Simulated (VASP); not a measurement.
Set up this calculation in VASP 6.6.1, as the native input.

```
Task                   : single point
Functional             : PBEsol
Potentials or basis    : VASP PAW PBE potentials, release 64 (Al, O)
Cutoff                 : 520 eV
k mesh                 : 4 × 4 × 4
Occupations            : fermi-dirac, width 0.24 eV
Spin                   : no spin polarisation
Dipole correction      : no
Further INCAR settings : ALGO = Normal; EDIFF = 1e-06; NBANDS = 64
```

The structure of Al2O3 lies in POSCAR:

```
Al2O3
1.0
   -2.4025140000     -1.3870920000      8.7441690000
    2.4025140000     -1.3870920000      8.7441690000
    0.0000000000      2.7741840000      8.7441690000
Al O
8 12
Direct
    0.0639117107      0.1640568087      0.0205513800
    0.1287638316      0.1981494835      0.2230417464
    0.2857512694      0.4049181088      0.2953019588
    0.3880570444      0.4639358946      0.4559872704
    0.4942459813      0.6082515604      0.6401037278
    0.6889525402      0.6657684922      0.6719895675
    0.7841655864      0.8499300315      0.8639805286
    0.8582462018      0.9768303183      0.9587395647
    0.8904129043      0.3394899960      0.6526201845
    0.1043027207      0.9167017327      0.6128386254
    0.2476703841      0.6645253951      0.9696182617
    0.5986620709      0.9463395454      0.3393283870
    0.7545311200      0.6398179487      0.2333985195
    0.4850157259      0.2412710485      0.9303371999
    0.3381517224      0.9014366814      0.1405541803
    0.7200358528      0.4327534478     -0.0086782936
    0.7939904428      0.1809659194      0.4128255986
    0.1293268521      0.4362969675      0.8492847898
    0.4379062674      0.0796565340      0.6404431795
    0.0818718617      0.6784968970      0.3766518090
```

The input as run:

INCAR

```
PREC     = Accurate       # precision mode
ENCUT    = 520            # plane-wave cutoff, eV
EDIFF    = 1E-6           # SCF threshold, eV
ISMEAR   = -1             # smearing method
SIGMA    = 0.24           # smearing width, eV
LREAL    = False          # projectors in reciprocal space
LASPH    = True           # aspherical terms in the spheres
NELM     = 120            # most SCF steps
ALGO     = Normal         # electronic algorithm
ISIF     = 2              # what is computed and relaxed
LWAVE    = False          # write WAVECAR
LCHARG   = False          # write CHGCAR
GGA      = PS             # functional
NBANDS   = 64             # bands
GGA_COMPAT= False
```

KPOINTS

```
Automatic mesh
0
Gamma
  4 4 4
```

Potentials or basis: VASP PAW PBE potentials, release 64 (Al, O).

Run with:

```bash
$ cat potpaw_PBE.64/Al/POTCAR potpaw_PBE.64/O/POTCAR > POTCAR
$ mpirun -np 1 vasp_std > vasp.out
```

Results of the run:

- Pressure: 7.5 GPa
- Largest force: 6.184 eV/Å
- Band gap on the k mesh: 4.23 eV

Caveat: the cell stands under pressure; the PAW data sets were made with another functional, which shifts forces and pressure a little.

Wall time 23 min on 1 thread of Intel(R) Xeon(R) Platinum 8259CL CPU @ 2.50GHz (Skylake/Cascade Lake) (shared host), peak memory 0.78 GiB.
